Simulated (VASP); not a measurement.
Set up this calculation in VASP 6.6.1, as the native input.

```yaml
Task: single point
Functional: PBE
Dispersion: D3(BJ)
Potentials_or_basis: VASP PAW PBE potentials, release 64 (Na_pv, S, Li_sv, Cl)
Cutoff: 520 eV
k_mesh: 1 × 1 × 1, shifted
Occupations: fermi-dirac, width 0.1551 eV
Spin: no spin polarisation
Dipole_correction: no
Further_INCAR_settings: LREAL = Auto; ALGO = Normal; EDIFF = 1e-06; NBANDS = 76; ISYM = 0
```

The structure of Na2LiSCl lies in POSCAR:

```
Na2LiSCl
1.0
    7.4085490000      0.0137370000      0.1666930000
    0.0137370000      7.2540610000      0.1094660000
    0.1666930000      0.1094660000      7.7222800000
Na S Li Cl
8 4 4 4
Direct
    0.0986025278      0.8864412003      0.6593276178
    0.0853622036      0.5964779561      0.4321424064
    0.7088392099      0.6916423526      0.7981552267
    0.3176191361      0.2409943888      0.3814048988
    0.9051813147      0.1613379104      1.0081621743
    0.4489276320      0.2145971927      0.6322324249
    0.3204140760      0.8197928489      0.9893404244
    0.7542681312     -0.0480360590      0.3934566084
    0.1107208292      0.2728424697      0.6768687019
    0.7957089276      0.4492176833      0.3425069835
    0.4219796772      0.6958842410      0.6753104365
    0.7228478663      1.0353157766      0.7361138736
    0.5542521704      0.2409263690      1.0226706099
    0.2490323798      0.4428694096      0.8493260932
    0.8240103607      0.2899559574      0.5630274896
    0.5752584991      0.6928900939      0.3923379530
    0.5786189198      0.9606232148      0.1650477185
    1.0685808239      0.6269991431     -0.0398125983
    0.1078129616      0.9594497157      0.2664864796
    0.3558403203      0.4768577036      0.1383438834
```

One way to write it, as run:

INCAR

```
SYSTEM = Na2LiSCl
PREC = Accurate
ENCUT = 520
EDIFF = 1E-6
ISMEAR = -1
SIGMA = 0.1551
LREAL = Auto
LASPH = .True.
NELM = 60
ALGO = Normal
ISIF = 2
LWAVE = .False.
LCHARG = .False.
GGA = PE
IVDW = 12
NBANDS = 76
ISYM = 0
```

KPOINTS

```
Automatic mesh
0
Gamma
  1 1 1
  0.25 0.25 0.25
```

Potentials or basis: VASP PAW PBE potentials, release 64 (Na_pv, S, Li_sv, Cl).

Command:

```console
$ cat potpaw_PBE.64/Na_pv/POTCAR potpaw_PBE.64/S/POTCAR potpaw_PBE.64/Li_sv/POTCAR potpaw_PBE.64/Cl/POTCAR > POTCAR
$ mpirun -np 1 vasp_std > vasp.out
```

It gave:

```json
{
  "Largest force": "3.586 eV/Å",
  "Dispersion energy per atom": "-0.231 eV"
}
```

Caveat: the k points lie up to 0.87 Å⁻¹ apart, too coarse for converged energies, forces and pressures; the atoms stand as in a frame of molecular dynamics.

It took 50 s on 1 thread of AMD EPYC 9R45 96-Core Processor (Zen 5), with other jobs on the host, peak memory 0.44 GiB.
